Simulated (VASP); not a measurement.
Write the native input for VASP 6.6.1 that does the following.

```
Task                   : single point
Functional             : PBE
Potentials or basis    : VASP PAW PBE potentials, release 64 (Al, Ga_d, N)
Cutoff                 : 520 eV
k mesh                 : 6 × 6 × 6
Occupations            : gaussian, width 0.1 eV
Spin                   : collinear spin, ferromagnetic start
Starting moments       : [0.0, 0.0, 0.0, 1.0, 1.0] μB
Dipole correction      : no
Further INCAR settings : ALGO = Normal; EDIFF = 1e-06; NBANDS = 32
```

The structure of AlGa2N2 lies in POSCAR:

```
AlGa2N2
1.0
   -1.9128911300      1.9128911300      4.6997968400
    1.9128911300     -1.9128911300      4.6997968400
    1.9128911300      1.9128911300     -4.6997968400
Al Ga N
1 2 2
Direct
    0.0000000000      0.0000000000      0.0000000000
    0.7500000000      0.2500000000      0.5000000000
    0.2500000000      0.7500000000      0.5000000000
    0.3880000100      0.3880000100      0.0000000000
    0.6119999900      0.6119999900      0.0000000000
```

The cell was generated, and may not be a known phase.

The input as run:

INCAR

```
ALGO = Normal ; EDIFF = 1E-6
ENCUT = 520 ; GGA = PE
ISIF = 2 ; ISMEAR = 0
ISPIN = 2 ; LASPH = True
LCHARG = True ; LELF = True
LORBIT = 11 ; LREAL = False
LVHAR = True ; LWAVE = False
MAGMOM = 0 0 0 1 1 ; NBANDS = 32
NELM = 150 ; PREC = Accurate
SIGMA = 0.1
```

KPOINTS

```
k-points
0
Gamma
  6 6 6
```

Potentials or basis: VASP PAW PBE potentials, release 64 (Al, Ga_d, N).

Command:

```sh
$ cat potpaw_PBE.64/Al/POTCAR potpaw_PBE.64/Ga_d/POTCAR potpaw_PBE.64/N/POTCAR > POTCAR
$ mpirun -np 1 vasp_std > vasp.out
```

It gave:

```
Pressure                                              : -2.2 GPa
Largest force                                         : 1.992 eV/Å
Net moment                                            : 0.00 μB per cell
Valence electrons inside the program's atomic spheres : Al 0.73; Ga 11.54; N 3.46
```

Caveat: forces of over 1 eV/Å act on the atoms, so gaps and moduli don't describe the material at rest.

Run time: 100 s on 1 thread of Intel(R) Xeon(R) 6975P-C (Granite Rapids) (shared host), peak memory 0.34 GiB.
